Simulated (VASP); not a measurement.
The system is Mg2Si.

```xyz
3
Lattice="0.0000 3.1690 3.1690 3.1690 0.0000 3.1690 3.1690 3.1690 0.0000" Properties=species:S:1:pos:R:3 pbc="T T T"
Mg    1.5845    1.5845    1.5845
Mg    4.7535    4.7535    4.7535
Si    0.0000    0.0000    0.0000
```

Base run:

* Program: VASP 6.6.1
* Functional: PBE
* Potentials or basis: VASP PAW PBE potentials, release 64 (Mg, Si)
* Cutoff: 600 eV
* k mesh: 6 × 6 × 6, shifted
* Occupations: gaussian, width 0.01 eV
* Spin: no spin polarisation

Its results: band gap on the k mesh 0.44 eV (least direct gap 2.00 eV); pressure 0.6 GPa.

Question: The run is repeated on the same cell with these changes: k mesh from 6 × 6 × 6, shifted to 6 × 6 × 6, through Γ. What comes out?

Answer: Band gap on the k mesh 0.19 eV (least direct gap 1.91 eV); pressure 0.6 GPa.

Caveats: semilocal functionals underestimate gaps, and a narrow one can read as zero; a shifted mesh leaves out Γ, where band edges can lie (at least some runs).

A k mesh can miss the band edges.

Time and hardware: of two timed runs behind this (PBE single point; inputs of 3 atoms), the shorter needed 66 s of wall time and the longer 3.8 min, on one MPI rank of Intel Xeon 8259CL. Launch command: `mpirun -np 1 vasp_std > vasp.out`. The hosts were shared, so the times are rough.
